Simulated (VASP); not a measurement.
Here is a VASP 6.6.1 calculation.

File INCAR:

```
PREC     = Accurate       # precision mode
ENCUT    = 600            # plane-wave cutoff, eV
EDIFF    = 1E-6           # SCF threshold, eV
ISMEAR   = 0              # smearing method
SIGMA    = 0.01           # smearing width, eV
LREAL    = False          # projectors in reciprocal space
LASPH    = True           # aspherical terms in the spheres
NELM     = 120            # most SCF steps
ALGO     = Normal         # electronic algorithm
ISIF     = 2              # what is computed and relaxed
LWAVE    = False          # write WAVECAR
LCHARG   = False          # write CHGCAR
GGA      = PE             # functional
NBANDS   = 20             # bands
GGA_COMPAT= False
```

KPOINTS

```
Automatic mesh
0
Gamma
  6 6 4
```

POSCAR

```
ScAlN2
1.0
    3.3222976074      0.0000000000      0.0000000000
   -1.6611488037      2.8771941269      0.0000000000
    0.0000000000      0.0000000000      5.1666431235
Al Sc N
1 1 2
Direct
    0.3333333333      0.6666666667     -0.0010057897
    0.6666666667      0.3333333333      0.4856997081
    0.3333333333      0.6666666667      0.3620601101
    0.6666666667      0.3333333333      0.9032459716
```

Potentials or basis: VASP PAW PBE potentials, release 64 (Al, Sc_sv, N).

Command:

```console
$ cat potpaw_PBE.64/Al/POTCAR potpaw_PBE.64/Sc_sv/POTCAR potpaw_PBE.64/N/POTCAR > POTCAR
$ mpirun -np 1 vasp_std > vasp.out
```

(1) Estimate the largest force.

(2) Predict the pressure.

Answers

(1) 0.129 eV/Å.

(2) 3.0 GPa.

Caveat: the cell stands under pressure.

The PBE single point behind this (4 atoms in its input) took 26 s (wall time) on one MPI rank of AMD EPYC 7R13 (Zen 3). The host was shared with other jobs.
